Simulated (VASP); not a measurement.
# K2NaAlF6 in VASP: single point with PBE

Aim: the single point of K2NaAlF6 with PBE.

All numbers are computed with VASP 6.6.1; they aren't measurements. Logs are shortened: lines on timing, memory, paths and dates and some standing lists are left out, and cuts for length are marked.

## (1) The cell of the first run

The cell holds a slab with vacuum, 20 atoms: a = 5.559 Å, b = 8.021 Å, c = 17.441 Å, α = 90.00°, β = 90.00°, γ = 89.95°.

## (2) Single point, PBE

The input, INCAR:

```
SYSTEM = K2NaAlF6
PREC = Accurate ; ENCUT = 520
EDIFF = 1E-6 ; ISMEAR = -1
SIGMA = 0.03 ; LREAL = .FALSE.
LASPH = .TRUE. ; NELM = 120
ALGO = Normal ; ISIF = 2
LWAVE = .FALSE. ; LCHARG = .FALSE.
LDIPOL = .TRUE. ; IDIPOL = 3
DIPOL = 0.5 0.5 0.152 ; GGA = PE
NBANDS = 86 ; GGA_COMPAT = .FALSE.
NELMDL = -8
```

The input, KPOINTS:

```
regular mesh
0
G
  3 3 1
  0 0 0
```

The input, POSCAR:

```
K2NaAlF6
1.0
    5.5592670000      0.0000000000      0.0000000000
    0.0064510000      8.0205190000      0.0000000000
    0.0000000000      0.0000000000     17.4405720000
K Na Al F
4 2 2 12
Direct
    0.6097100000      0.3568670000      0.0386310000
    0.1044340000      0.8610960000      0.1932600000
    0.6186310000      0.8473240000      0.0327950000
    0.1247540000      0.3570870000      0.1968140000
    0.1223430000      0.5927130000      0.0431760000
    0.6206970000      0.1129890000      0.1991600000
    0.1145760000      0.1070640000      0.0371910000
    0.6013930000      0.6176620000      0.2030240000
    0.3275030000      0.1137690000      0.1174170000
    0.8466440000      0.6042260000      0.2716380000
    0.8391480000      0.6062770000      0.1326830000
    0.3596010000      0.0930650000      0.2974770000
    0.3911060000      0.6049800000      0.1244700000
    0.9088250000      0.1103400000      0.2899090000
    0.8819740000      0.1141780000      0.1136290000
    0.3927800000      0.5996540000      0.2715700000
    0.1227130000      0.3268810000      0.0322360000
    0.6279660000      0.8435650000      0.2036300000
    0.1072540000      0.8981700000      0.0335780000
    0.6223310000      0.3825510000      0.2025580000
```

Potentials or basis: VASP PAW PBE potentials, release 64 (K_sv, Na_pv, Al, F).

Started as:

```
> cat potpaw_PBE.64/K_sv/POTCAR potpaw_PBE.64/Na_pv/POTCAR potpaw_PBE.64/Al/POTCAR potpaw_PBE.64/F/POTCAR > POTCAR
> mpirun -np 1 vasp_std > vasp.out
```

OUTCAR:

```text
SYSTEM = K2NaAlF6
   PREC = Accurate
   ENCUT = 520
   EDIFF = 1E-6
   ISMEAR = -1
   LREAL = .FALSE.
   LASPH = .TRUE.
   NELM = 120
   ISIF = 2
   GGA = PE
   NELMDL = -8

 ion  position               nearest neighbor table
   1  0.610  0.357  0.039-  17 2.72  13 2.77  15 2.79   9 2.86   7 3.41   7 3.45   8 3.55
   2  0.104  0.861  0.193-  18 2.66   9 2.72  11 2.73  15 2.75  19 2.80  14 2.83   7 3.36   8 3.39
                             8 3.42
   3  0.619  0.847  0.033-  19 2.75  13 2.82   7 3.46   7 3.49   8 3.50
   4  0.125  0.357  0.197-   9 2.64  20 2.78  16 2.78  15 2.78  13 2.78  11 2.79  20 2.80  14 2.83
                            10 2.83   5 3.28   8 3.38   7 3.43   8 3.58
   5  0.122  0.593  0.043-  13 2.06  17 2.14  11 2.22   4 3.28
   6  0.621  0.113  0.199-  15 2.08  18 2.16  20 2.16   9 2.17  14 2.25  12 2.25
   7  0.115  0.107  0.037-  19 1.68  17 1.77   9 1.83  15 1.86   2 3.36   1 3.41   4 3.43   1 3.45
                             3 3.46   3 3.49
   8  0.601  0.618  0.203-  16 1.67  13 1.80  11 1.81  10 1.82  18 1.82  20 1.89   4 3.38   2 3.39
                             2 3.42   3 3.50   1 3.55   4 3.58
   9  0.328  0.114  0.117-   7 1.83   6 2.17   4 2.64   2 2.72   1 2.86
  10  0.847  0.604  0.272-   8 1.82   4 2.83
  11  0.839  0.606  0.133-   8 1.81   5 2.22   2 2.73   4 2.79
  12  0.360  0.093  0.297-   6 2.25
  13  0.391  0.605  0.124-   8 1.80   5 2.06   1 2.77   4 2.78   3 2.82
  14  0.909  0.110  0.290-   6 2.25   4 2.83   2 2.83
  15  0.882  0.114  0.114-   7 1.86   6 2.08   2 2.75   4 2.78   1 2.79
  16  0.393  0.600  0.272-   8 1.67   4 2.78
  17  0.123  0.327  0.032-   7 1.77   5 2.14   1 2.72
  18  0.628  0.844  0.204-   8 1.82   6 2.16   2 2.66
  19  0.107  0.898  0.034-   7 1.68   3 2.75   2 2.80
  20  0.622  0.383  0.203-   8 1.89   6 2.16   4 2.78   4 2.80

  LATTYP: Found a simple monoclinic cell.
 ALAT       =     5.5592670000
 B/A-ratio  =     3.1372071174
 C/A-ratio  =     1.4427300567
 COS(beta)  =    -0.0008043118

  Lattice vectors:

 A1 = (   5.5592670000,   0.0000000000,   0.0000000000)
 A2 = (   0.0000000000,   0.0000000000,  17.4405720000)
 A3 = (  -0.0064510000,  -8.0205190000,   0.0000000000)

Analysis of symmetry for initial positions (statically):
=====================================================================
 Subroutine PRICEL returns:
 Original cell was already a primitive cell.

 Routine SETGRP: Setting up the symmetry group for a
 simple monoclinic supercell.

 Subroutine GETGRP returns: Found  1 space group operations
 (whereof  1 operations were pure point group operations)
 out of a pool of  4 trial point group operations.

The static configuration has the point symmetry C_1 .

[... 141 lines left out ...]
   EMIN   =  10.00;   EMAX   =-10.00  energy-range for DOS
   EFERMI =   0.00;   METHOD = LEGACY
   ISMEAR =    -1;   SIGMA  =   0.03  broadening in eV -4-tet -1-fermi 0-gaus
   EFERMI_NEDOS =   21; number of points for ismear=-14 and -15
   IALGO  =     38    algorithm
   IMIX   =      4    mixing-type and parameters
     AMIX     =   0.40;   BMIX     =  1.00
     AMIX_MAG =   1.60;   BMIX_MAG =  1.00
  volume/ion in A,a.u.               =      38.88       262.39
  Fermi-wavevector in a.u.,A,eV,Ry     =   0.924394  1.746852 11.626244  0.854505
  Thomas-Fermi vector in A             =   2.050135
   LORBIT       =      0    0 simple, 1 ext, 2 COOP (PROOUT), +10 PAW based schemes
   GGA     = PE    functional components
   LHFCALC =     F    Hartree Fock is set to
   AEXX    =    0.0000 exact exchange contribution
   IVDW    =     0    specifies the selected vdW correction
   LEPSILON=     F    determine dielectric tensor
   LRPA    =     F    only Hartree local field effects (RPA)
 non-spin polarized calculation
  energy-cutoff  :      520.00
  volume of cell :      777.64
 maximum number of plane-waves:     20939
 NGX is ok and might be reduce to    42
   NGX = 21   NGY = 29   NGZ = 65

 number of electron     139.9999992 magnetization

 dipolmoment           0.000000      0.000000      1.874692 electrons x Angstroem

 Free energy of the ion-electron system (eV)
  ---------------------------------------------------
  ext. energy  EPLUGINS =         0.00000000
  ---------------------------------------------------
  free energy    TOTEN  =       -85.13613482 eV

  energy without entropy =      -85.06895015  energy(sigma->0) =      -85.10254249

 E-fermi :  -3.8433     XC(G=0):  -4.1247

 val. band max:       -3.8652345003   @ k =   0.0000   0.3333   0.0000
 cond. band min:      -3.8061564208   @ k =   0.3333   0.3333   0.0000
 fundamental gap:      0.0590780794
 Fermi energy:        -3.8432783577

 k-point     1 :       0.0000    0.0000    0.0000
  band No.  band energies     occupation
      1     -35.2469      2.00000
      2     -34.8874      2.00000
      3     -31.3469      2.00000
      4     -31.0662      2.00000
      5     -29.6609      2.00000
      6     -29.4314      2.00000
[... 414 lines left out ...]
     81       1.9254      0.00000
     82       1.9994      0.00000
 [bands above 82 left out]

------------------------ aborting loop because EDIFF is reached ----------------------------------------

 vacuum level on the upper side and lower side of the slab       (xc-potential included)         3.478        -4.080

  FORCE on cell =-STRESS in cart. coord.  units (eV):
  Direction    XX          YY          ZZ          XY          YZ          ZX
  --------------------------------------------------------------------------------------
  -------------------------------------------------------------------------------------
  Total       11.2338142     12.1307457      0.8209048     -0.0340115     -0.0394051     -1.4794849
  in kB       23.1449949     24.9929402      1.6913077     -0.0700738     -0.0811862     -3.0481785
  external PRESSURE =      16.6097476 kB  Pullay stress =       0.0000000 kB

 VOLUME and BASIS-vectors are now :
 -----------------------------------------------------------------------------
  energy-cutoff  :      520.00
  volume of cell :      777.64
      direct lattice vectors                 reciprocal lattice vectors
     5.559267000  0.000000000  0.000000000     0.179879829 -0.000144680  0.000000000
     0.006451000  8.020519000  0.000000000     0.000000000  0.124680211  0.000000000
     0.000000000  0.000000000 17.440572000     0.000000000  0.000000000  0.057337569

 POSITION                                       TOTAL-FORCE (eV/Angst)
 -----------------------------------------------------------------------------------
      3.39184      2.86226      0.67375         0.169991     -0.104159      0.949600
      0.58613      6.90644      3.37056         0.103278     -0.082222      2.092063
      3.44460      6.79598      0.57196        -0.017636      0.194602      0.870198
      0.69584      2.86402      3.43255        -0.236515      0.133565      2.075767
      0.68396      4.75387      0.75301        -0.509365      0.422101      0.339228
      3.45135      0.90623      3.47346        -0.203442      0.067558      1.959618
[... 12 lines left out ...]
      0.60205      7.20379      0.58562         0.049658     -2.498124     -0.882006
      3.46217      3.06826      3.53273        -0.282463     -0.062232     -1.543627
 -----------------------------------------------------------------------------------
    total drift:                                0.003017     -0.001197      0.001111

  FREE ENERGIE OF THE ION-ELECTRON SYSTEM (eV)
  ---------------------------------------------------
  free  energy   TOTEN  =       -85.1361348242 eV

  energy  without entropy=      -85.0689501464  energy(sigma->0) =      -85.10254249

 vacuum level on the upper side and lower side of the slab         6.262        -1.511
```

OSZICAR:

```text
N       E                     dE             d eps       ncg     rms          rms(c)
DAV:   1     0.145811831509E+04    0.14581E+04   -0.65714E+04   980   0.139E+03
DAV:   2     0.864782340800E+02   -0.13716E+04   -0.13383E+04  1100   0.390E+02
DAV:   3    -0.979351457989E+02   -0.18441E+03   -0.18371E+03  1056   0.150E+02
DAV:   4    -0.105073042066E+03   -0.71379E+01   -0.71206E+01  1176   0.342E+01
[... 31 lines left out ...]
DAV:  36    -0.851361216572E+02   -0.79917E-05   -0.43006E-06   672   0.393E-03    0.862E-03
DAV:  37    -0.851361293318E+02   -0.76746E-05   -0.88432E-07   616   0.254E-03    0.405E-03
DAV:  38    -0.851361331080E+02   -0.37763E-05   -0.56512E-07   640   0.156E-03    0.813E-03
DAV:  39    -0.851361345009E+02   -0.13928E-05   -0.47434E-07   588   0.130E-03    0.353E-03
DAV:  40    -0.851361348242E+02   -0.32339E-06   -0.21793E-07   608   0.101E-03
   1 F= -.85136135E+02 E0= -.85102542E+02  d E =-.671847E-01
```

stdout:

```text
POSCAR found type information on POSCAR K NaAlF
 POSCAR found :  4 types and      20 ions
 scaLAPACK will be used
 -----------------------------------------------------------------------------
|                                                                             |
|                                                                             |
|     You have a (more or less) 'large supercell' and for larger cells it     |
|     might be more efficient to use real-space projection operators.         |
|     Therefore, try LREAL= Auto in the INCAR file.                           |
|     Mind: For very accurate calculation, you might also keep the            |
|     reciprocal projection scheme (i.e. LREAL=.FALSE.).                      |
|                                                                             |
 -----------------------------------------------------------------------------

 LDA part: xc-table for (Slater+PW92), standard interpolation
 POSCAR, INCAR and KPOINTS ok, starting setup
 FFT: planning ... GRIDC
 FFT: planning ... GRID_SOFT
 FFT: planning ... GRID
 WAVECAR not read
 entering main loop
```

Run time: 23 min. Hardware: 1 thread of Intel Xeon Platinum 8259CL at 2.50GHz (Skylake/Cascade Lake), shared host; peak memory 0.87 GiB.

What came out:

| Item | Value |
| --- | --- |
| Free energy | -85.1361 eV |
| Largest force | 3.994 eV/Å |
| Band gap on the k mesh | zero (bands 70 and 71 overlap by 0.02 eV) |

Forces in eV/Å, atoms in the order of the input:
```
K    0.170 -0.104  0.950
K    0.103 -0.082  2.092
K   -0.018  0.195  0.870
K   -0.237  0.134  2.076
Na  -0.509  0.422  0.339
Na  -0.203  0.068  1.960
Al  -0.142  1.552  2.627
Al   2.160 -0.928  3.229
F    0.225 -0.247 -1.928
F    0.205  0.295 -0.378
F    0.777  0.243 -2.608
F   -0.570  0.049 -0.482
F   -0.284  0.382 -1.510
F    0.577 -0.041 -0.462
F    0.233 -0.041 -2.304
F   -1.646  0.372  0.329
F   -0.102  0.635 -0.913
F   -0.507 -0.343 -1.460
F    0.050 -2.498 -0.882
F   -0.282 -0.062 -1.544
```

Caveat: the k points lie up to 0.38 Å⁻¹ apart.

The gap in the log of VASP goes by the Fermi energy; the results here count the filled bands.